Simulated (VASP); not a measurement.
A run of VASP 6.6.1 is set up as follows.

Contents of INCAR:

```
ALGO = Normal
EDIFF = 1E-6
ENCUT = 520
GGA = PE
ISIF = 2
ISMEAR = 0
LASPH = True
LCHARG = True
LELF = True
LREAL = False
LVHAR = True
LWAVE = False
NBANDS = 20
NELM = 100
PREC = Accurate
SIGMA = 0.05
```

File KPOINTS:

```
k-points
0
Gamma
  8 8 6
```

Contents of POSCAR:

```
RaSbPt
1.0
    4.6359659364      0.0000000001      0.0000000000
   -2.3179829682      4.0148642719      0.0000000000
    0.0000000000      0.0000000000      5.1634851200
Ra Pt Sb
1 1 1
Direct
    0.0000000000      0.0000000000      0.0000000000
    0.3333333333      0.6666666667      0.5000000000
    0.6666666667      0.3333333333      0.5000000000
```

Potentials or basis: VASP PAW PBE potentials, release 64 (Ra_sv, Pt, Sb).

Command:

```sh
$ cat potpaw_PBE.64/Ra_sv/POTCAR potpaw_PBE.64/Pt/POTCAR potpaw_PBE.64/Sb/POTCAR > POTCAR
$ mpirun -np 1 vasp_std > vasp.out
```

Problem. Estimate the band gap on the k mesh.

Solution. Zero (an odd number of electrons rules out a gap without spin polarisation).

Problem. Estimate the pressure.

Solution. -0.4 GPa.

Stress tensor (GPa, compression positive):
```
-0.49  0.00  0.00
 0.00 -0.49  0.00
 0.00  0.00 -0.35
```

Caveat: spin-orbit coupling is left out, which moves the levels of the heavy elements.

Cost: the PBE single point behind this (3 atoms in its input) took 54 s on one MPI rank of Intel Xeon Platinum 8375C (Ice Lake). The host was shared, so the time is rough.
